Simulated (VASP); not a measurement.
Here is a VASP 6.6.1 calculation.

Contents of POSCAR:

```
TiC
1.0
    0.0000000000      2.1593000000      2.1593000000
    2.1593000000      0.0000000000      2.1593000000
    2.1593000000      2.1593000000      0.0000000000
Ti C
1 1
Direct
    0.0000000000      0.0000000000      0.0000000000
    0.5000000000      0.5000000000      0.5000000000
```

INCAR.step1

```
  PREC = Accurate
  ENCUT = 660
  ISMEAR = -1
  SIGMA = 0.15
  LREAL = F
  LASPH = T
  NELM = 120
  NBANDS = 15
  GGA = PE
  ALGO = Normal
  EDIFF = 1E-5
  LWAVE = T
  LCHARG = F
  GGA_COMPAT = F
```

File INCAR.step2:

```
  PREC = Accurate
  ENCUT = 660
  EDIFF = 1E-6
  ISMEAR = -1
  SIGMA = 0.15
  LREAL = F
  LASPH = T
  NELM = 120
  ALGO = Normal
  ISIF = 2
  LWAVE = F
  LCHARG = F
  METAGGA = R2SCAN
  LMIXTAU = T
  IVDW = 13
  VDW_S6 = 1.0
  VDW_S8 = 0.6018749
  VDW_A1 = 0.51559235
  VDW_A2 = 5.77342911
  NBANDS = 15
  ISTART = 1
  GGA_COMPAT = F
```

Contents of KPOINTS:

```
Automatic mesh
0
Gamma
  12 12 12
```

Potentials or basis: VASP PAW PBE potentials, release 64 (Ti_sv, C).

Launch:

```sh
$ cat potpaw_PBE.64/Ti_sv/POTCAR potpaw_PBE.64/C/POTCAR > POTCAR
$ cp INCAR.step1 INCAR
$ mpirun -np 1 vasp_std > vasp.out
$ cp INCAR.step2 INCAR
$ mpirun -np 1 vasp_std > vasp.out
```

Predict the dispersion energy per atom.

-0.104 eV.

Predict the band gap on the k mesh.

zero (bands 8 and 9 overlap by 1.32 eV).

Estimate the pressure.

0.7 GPa.

Caveat: the PAW data sets were made with another functional, which shifts forces and pressure a little.

Timing: the r2SCAN+D4 single point behind this (2 atoms in its input) took 3.5 min (wall time) on one MPI rank of Intel Xeon 8481C. The host was shared with other jobs, which can slow a run.
